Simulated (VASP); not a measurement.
# BP (F-43m) in VASP: single point with r2SCAN50

Aim: the single point of BP with r2SCAN50.

Everything below comes from runs of VASP 6.6.1. Logs are shortened: lines on timing, memory, paths and dates and some standing lists are left out, and cuts for length are marked.

### Step 1. The cell of the first run

The structure is cubic, space group F-43m (No. 216). Conventional cell: a = 4.537 Å, b = 4.537 Å, c = 4.537 Å, α = 90.00°, β = 90.00°, γ = 90.00°. B (site symmetry -43m) has 4 P at 1.96 Å within 2.6 Å. Within 2.6 Å of P (site symmetry -43m) lie 4 B at 1.96 Å.

### Step 2. Single point, r2SCAN50

POSCAR reads:

```
BP
1.0
    0.0000000000      2.2683156724      2.2683156724
    2.2683156724      0.0000000000      2.2683156724
    2.2683156724      2.2683156724      0.0000000000
B P
1 1
Direct
    0.0000000000      0.0000000000      0.0000000000
    0.2500000000      0.2500000000      0.2500000000
```

INCAR.step1 reads:

```
ALGO = Normal
EDIFF = 1E-5
ENCUT = 460
GGA = PE
GGA_COMPAT = F
ISIF = 2
ISMEAR = 0
LASPH = T
LCHARG = F
LREAL = F
LWAVE = T
NBANDS = 11
NELM = 120
PREC = Accurate
SIGMA = 0.01
```

INCAR.step2 reads:

```
AEXX = 0.5
ALGO = Normal
EDIFF = 1E-6
ENCUT = 460
GGA_COMPAT = F
ISIF = 2
ISMEAR = 0
ISTART = 1
LASPH = T
LCHARG = F
LHFCALC = T
LMIXTAU = T
LREAL = F
LWAVE = F
METAGGA = R2SCAN
NBANDS = 11
NELM = 120
PREC = Accurate
PRECFOCK = Normal
SIGMA = 0.01
```

KPOINTS reads:

```
k-points
0
Gamma
  4 4 4
```

Potentials or basis: VASP PAW PBE potentials, release 64 (B, P).

Command:

```sh
$ cat potpaw_PBE.64/B/POTCAR potpaw_PBE.64/P/POTCAR > POTCAR
$ cp INCAR.step1 INCAR
$ mpirun -np 1 vasp_std > vasp.out
$ cp INCAR.step2 INCAR
$ mpirun -np 1 vasp_std > vasp.out
```

OUTCAR:

```text
AEXX = 0.5
   EDIFF = 1E-6
   ENCUT = 460
   ISIF = 2
   ISMEAR = 0
   ISTART = 1
   LASPH = T
   LHFCALC = T
   LREAL = F
   METAGGA = R2SCAN
   NELM = 120
   PREC = Accurate
   PRECFOCK = Normal

 ion  position               nearest neighbor table
   1  0.000  0.000  0.000-   2 1.96   2 1.96   2 1.96   2 1.96
   2  0.250  0.250  0.250-   1 1.96   1 1.96   1 1.96   1 1.96

  LATTYP: Found a face centered cubic cell.
 ALAT       =     4.5366313448

  Lattice vectors:

 A1 = (   0.0000000000,   2.2683156724,   2.2683156724)
 A2 = (   2.2683156724,   0.0000000000,   2.2683156724)
 A3 = (   2.2683156724,   2.2683156724,   0.0000000000)

Analysis of symmetry for initial positions (statically):
=====================================================================
 Subroutine PRICEL returns:
 Original cell was already a primitive cell.

 Routine SETGRP: Setting up the symmetry group for a
 face centered cubic supercell.

 Subroutine GETGRP returns: Found 24 space group operations
 (whereof 24 operations were pure point group operations)
 out of a pool of 48 trial point group operations.

The static configuration has the point symmetry T_d .

Analysis of symmetry for dynamics (positions and initial velocities):
=====================================================================
 Subroutine PRICEL returns:
 Original cell was already a primitive cell.

 Routine SETGRP: Setting up the symmetry group for a
 face centered cubic supercell.

 Subroutine GETGRP returns: Found 24 space group operations
 (whereof 24 operations were pure point group operations)
 out of a pool of 48 trial point group operations.

The dynamic configuration has the point symmetry T_d .

 Subroutine INISYM returns: Found 24 space group operations
 (whereof 24 operations are pure point group operations),
 and found     1 'primitive' translations

----------------------------------------------------------------------------------------

                                     Primitive cell

  volume of cell :      23.3421

  direct lattice vectors                    reciprocal lattice vectors
     0.000000000  2.268315672  2.268315672    -0.220427873  0.220427873  0.220427873
     2.268315672  0.000000000  2.268315672     0.220427873 -0.220427873  0.220427873
     2.268315672  2.268315672  0.000000000     0.220427873  0.220427873 -0.220427873

  length of vectors
     3.207882788  3.207882788  3.207882788     0.381792276  0.381792276  0.381792276

  position of ions in fractional coordinates (direct lattice)
     0.000000000  0.000000000  0.000000000
     0.250000000  0.250000000  0.250000000

  ion indices of the primitive-cell ions
   primitive index   ion index
                 1           1
                 2           2

----------------------------------------------------------------------------------------

 KPOINTS: k-points

Automatic generation of k-mesh.
 Grid dimensions read from file:
 generate k-points for:    4    4    4

 Generating k-lattice:

  Cartesian coordinates                     Fractional coordinates (reciprocal lattice)
    -0.055106968  0.055106968  0.055106968     0.250000000  0.000000000  0.000000000
     0.055106968 -0.055106968  0.055106968     0.000000000  0.250000000  0.000000000
     0.055106968  0.055106968 -0.055106968     0.000000000  0.000000000  0.250000000

  Length of vectors
     0.095448069  0.095448069  0.095448069

  Shift w.r.t. Gamma in fractional coordinates (k-lattice)
     0.000000000  0.000000000  0.000000000

 Subroutine IBZKPT returns following result:
 ===========================================

 Found      8 irreducible k-points:

 Following reciprocal coordinates:
            Coordinates               Weight
  0.000000  0.000000  0.000000      1.000000
  0.250000  0.000000  0.000000      8.000000
  0.500000  0.000000  0.000000      4.000000
  0.250000  0.250000  0.000000      6.000000
  0.500000  0.250000  0.000000     24.000000
 -0.250000  0.250000  0.000000     12.000000
  0.500000  0.500000  0.000000      3.000000
 -0.250000  0.500000  0.250000      6.000000
   k-points           NKPTS =      8   k-points in BZ     NKDIM =     64   number of bands    NBANDS=     11
   number of dos      NEDOS =    301   number of ions     NIONS =      2
   total plane-waves  NPLWV =  13824
   dimension x,y,z NGX =    24 NGY =   24 NGZ =   24
   dimension x,y,z NGXF=    48 NGYF=   48 NGZF=   48
   ions per type =               1   1
   NGX,Y,Z   is equivalent  to a cutoff of  12.44, 12.44, 12.44 a.u.
   NGXF,Y,Z  is equivalent  to a cutoff of  24.88, 24.88, 24.88 a.u.
 SYSTEM =  unknown system
   PREC   = accura    normal or accurate (medium, high low for compatibility)
   ISTART =      1    job   : 0-new  1-cont  2-samecut
   ICHARG =      0    charge: 1-file 2-atom 10-const
   ISPIN  =      1    spin polarized calculation?
   LNONCOLLINEAR =      F non collinear calculations
   LSORBIT =      F    spin-orbit coupling
   LASPH  =      T    aspherical Exc in radial PAW
   ENCUT  =  460.0 eV  33.81 Ry    5.81 a.u.   5.61  5.61  5.61*2*pi/ulx,y,z
   NELM   =    120;   NELMIN=  2; NELMDL=  0     # of ELM steps
   EDIFF  = 0.1E-05   stopping-criterion for ELM
   LREAL  =      F    real-space projection
   EDIFFG = 0.1E-04   stopping-criterion for IOM
   NSW    =      0    number of steps for IOM
   IBRION =     -1    ionic relax: 0-MD 1-quasi-New 2-CG
   NFREE  =      0    steps in history (QN), initial steepest desc. (CG)
   ISIF   =      2    stress and relaxation
   ISYM   =      3    0-nonsym 1-usesym 2-fastsym
   POTIM  = 0.5000    time-step for ionic-motion
   TEBEG  =    0.0;   TEEND  =   0.0 temperature during run
   PSTRESS=    0.0 pullay stress
   NELECT =       8.0000    total number of electrons
   NUPDOWN=      -1.0000    fix difference up-down
   EMIN   =  10.00;   EMAX   =-10.00  energy-range for DOS
   EFERMI =   0.00;   METHOD = LEGACY
   ISMEAR =     0;   SIGMA  =   0.01  broadening in eV -4-tet -1-fermi 0-gaus
   EFERMI_NEDOS =   21; number of points for ismear=-14 and -15
   IALGO  =     38    algorithm
   IMIX   =      1    mixing-type and parameters
     AMIX     =   0.40;   BMIX     =  1.00
     AMIX_MAG =   1.60;   BMIX_MAG =  1.00
  volume/ion in A,a.u.               =      11.67        78.76
  Fermi-wavevector in a.u.,A,eV,Ry     =   1.145666  2.164995 17.858333  1.312550
  Thomas-Fermi vector in A             =   2.282353
   LORBIT       =      0    0 simple, 1 ext, 2 COOP (PROOUT), +10 PAW based schemes
   METAGGA = R2SCAN    functional components
   LHFCALC =     T    Hartree Fock is set to
   PRECFOCK=normal    Normal, Fast or Accurate (Low or Medium for compatibility)
   ENCUT4O =  -1.0   cutoff for four orbital integrals eV
   NKREDX  =     1    reduce k-point grid by
   NKREDY  =     1    reduce k-point grid by
   NKREDZ  =     1    reduce k-point grid by
   AEXX    =    0.5000 exact exchange contribution
   HFSCREEN=    0.0000 screening length (either q_TF or 0.3 A-1)
   HFSCREENC=   0.0000 screening length for correlation (either q_TF or 0.3 A-1)
   ENCUTFOCK=  -1.0 apply spherical cutoff to Coloumb kernel
   IVDW    =     0    specifies the selected vdW correction
   LEPSILON=     F    determine dielectric tensor
   LRPA    =     F    only Hartree local field effects (RPA)
 non-spin polarized calculation
 Gauss-broadening in eV      SIGMA  =   0.01
  energy-cutoff  :      460.00
  volume of cell :       23.34
 maximum number of plane-waves:       544
 NGX is ok and might be reduce to    24

 number of electron       8.0000000 magnetization

 Free energy of the ion-electron system (eV)
  ---------------------------------------------------
  ext. energy  EPLUGINS =         0.00000000
  ---------------------------------------------------
  free energy    TOTEN  =       -20.65778051 eV

  energy without entropy =      -20.65778051  energy(sigma->0) =      -20.65778051

 E-fermi :   5.8517     XC(G=0):  -6.3869

 val. band max:        5.7827826094   @ k =   0.0000   0.0000   0.0000
 cond. band min:      10.2649282020   @ k =   0.5000   0.5000   0.0000
 fundamental gap:      4.4821455927
 Fermi energy:         5.8517335822

 k-point     1 :       0.0000    0.0000    0.0000
  band No.  band energies     occupation
      1     -13.1346      2.00000
      2       5.7828      2.00000
      3       5.7828      2.00000
      4       5.7828      2.00000
      5      12.7141      0.00000
      6      12.7141      0.00000
      7      12.7141      0.00000
      8      17.5185      0.00000
      9      21.3570      0.00000
     10      22.3116      0.00000
     11      22.3116      0.00000

 k-point     2 :       0.2500    0.0000    0.0000
  band No.  band energies     occupation
      1     -11.7961      2.00000
      2      -0.0583      2.00000
      3       4.4668      2.00000
      4       4.4668      2.00000
      5      13.4197      0.00000
      6      14.2967      0.00000
      7      14.2967      0.00000
      8      19.9324      0.00000
      9      20.9779      0.00000
     10      20.9779      0.00000
     11      23.1072      0.00000

 k-point     3 :       0.5000    0.0000    0.0000
  band No.  band energies     occupation
      1      -9.0866      2.00000
      2      -5.2909      2.00000
      3       3.6424      2.00000
      4       3.6424      2.00000
      5      13.2019      0.00000
      6      14.1856      0.00000
      7      14.1856      0.00000
      8      20.1468      0.00000
      9      25.3967      0.00000
     10      25.3967      0.00000
     11      25.4122      0.00000

 k-point     4 :       0.2500    0.2500    0.0000
  band No.  band energies     occupation
      1     -11.3383      2.00000
      2       1.2894      2.00000
      3       2.5149      2.00000
      4       2.5149      2.00000
      5      10.8392      0.00000
      6      14.3377      0.00000
      7      17.8122      0.00000
      8      17.8122      0.00000
      9      22.7420      0.00000
     10      24.1379      0.00000
     11      25.8384      0.00000

 k-point     5 :       0.5000    0.2500    0.0000
  band No.  band energies     occupation
      1      -8.5905      2.00000
      2      -3.6805      2.00000
      3       0.0710      2.00000
      4       1.9245      2.00000
      5      11.6422      0.00000
      6      16.0616      0.00000
      7      18.2444      0.00000
      8      18.5291      0.00000
      9      23.9357      0.00000
     10      25.5269      0.00000
     11      28.2308      0.00000

 k-point     6 :      -0.2500    0.2500    0.0000
  band No.  band energies     occupation
      1      -9.7000      2.00000
      2      -2.1555      2.00000
      3      -0.4670      2.00000
      4       3.4641      2.00000
      5      13.2023      0.00000
      6      16.2953      0.00000
      7      17.3229      0.00000
      8      18.9916      0.00000
      9      19.8095      0.00000
     10      23.3067      0.00000
     11      28.3950      0.00000

 k-point     7 :       0.5000    0.5000    0.0000
  band No.  band energies     occupation
      1      -7.1287      2.00000
      2      -4.8952      2.00000
      3       0.7743      2.00000
      4       0.7743      2.00000
      5      10.2649      0.00000
      6      10.6092      0.00000
      7      23.1373      0.00000
      8      23.1373      0.00000
      9      26.3659      0.00000
     10      27.7136      0.00000
     11      28.7547      0.00000

 k-point     8 :      -0.2500    0.5000    0.2500
  band No.  band energies     occupation
      1      -6.7970      2.00000
      2      -4.2930      2.00000
      3      -0.9697      2.00000
      4      -0.7389      2.00000
      5      14.8424      0.00000
      6      16.2562      0.00000
      7      17.3054      0.00000
      8      17.5025      0.00000
      9      23.7600      0.00000
     10      27.2746      0.00000
     11      27.3874      0.00000

------------------------ aborting loop because EDIFF is reached ----------------------------------------

  FORCE on cell =-STRESS in cart. coord.  units (eV):
  Direction    XX          YY          ZZ          XY          YZ          ZX
  --------------------------------------------------------------------------------------
  -------------------------------------------------------------------------------------
  Total       -0.5997821     -0.5997821     -0.5997821     -0.0000000      0.0000000     -0.0000000
  in kB      -41.1683622    -41.1683622    -41.1683622     -0.0000000      0.0000000     -0.0000000
  external PRESSURE =     -41.1683622 kB  Pullay stress =       0.0000000 kB

 VOLUME and BASIS-vectors are now :
 -----------------------------------------------------------------------------
  energy-cutoff  :      460.00
  volume of cell :       23.34
      direct lattice vectors                 reciprocal lattice vectors
     0.000000000  2.268315672  2.268315672    -0.220427873  0.220427873  0.220427873
     2.268315672  0.000000000  2.268315672     0.220427873 -0.220427873  0.220427873
     2.268315672  2.268315672  0.000000000     0.220427873  0.220427873 -0.220427873

 POSITION                                       TOTAL-FORCE (eV/Angst)
 -----------------------------------------------------------------------------------
      0.00000      0.00000      0.00000        -0.000000     -0.000000      0.000000
      1.13416      1.13416      1.13416         0.000000      0.000000     -0.000000
 -----------------------------------------------------------------------------------
    total drift:                               -0.000000     -0.000001     -0.000001

  FREE ENERGIE OF THE ION-ELECTRON SYSTEM (eV)
  ---------------------------------------------------
  free  energy   TOTEN  =       -20.6577805092 eV

  energy  without entropy=      -20.6577805092  energy(sigma->0) =      -20.65778051
```

Run time: 100 s. Hardware: 1 thread of Intel Xeon 8481C, shared host; peak memory 0.14 GiB.

What came out:

| Item | Value |
| --- | --- |
| Free energy | -20.6578 eV |
| Pressure | -4.1 GPa |
| Band gap on the k mesh | 4.48 eV (least direct gap 6.93 eV) |

Levels at points of the mesh, in eV from the valence-band top:
| k point | band 1 | band 2 | band 3 | band 4 | band 5 | band 6 | band 7 | band 8 |
| --- | --- | --- | --- | --- | --- | --- | --- | --- |
| (0.00, 0.00, 0.00) | -18.92 | 0.00 | 0.00 | 0.00 | 6.93 | 6.93 | 6.93 | 11.74 |
| (0.50, 0.00, 0.00) | -14.87 | -11.07 | -2.14 | -2.14 | 7.42 | 8.40 | 8.40 | 14.36 |
| (0.50, 0.50, 0.00) | -12.91 | -10.68 | -5.01 | -5.01 | 4.48 | 4.83 | 17.35 | 17.35 |

Caveat: the k points lie up to 0.60 Å⁻¹ apart; the PAW data sets were made with another functional, which shifts forces and pressure a little. A k mesh can miss the band edges.
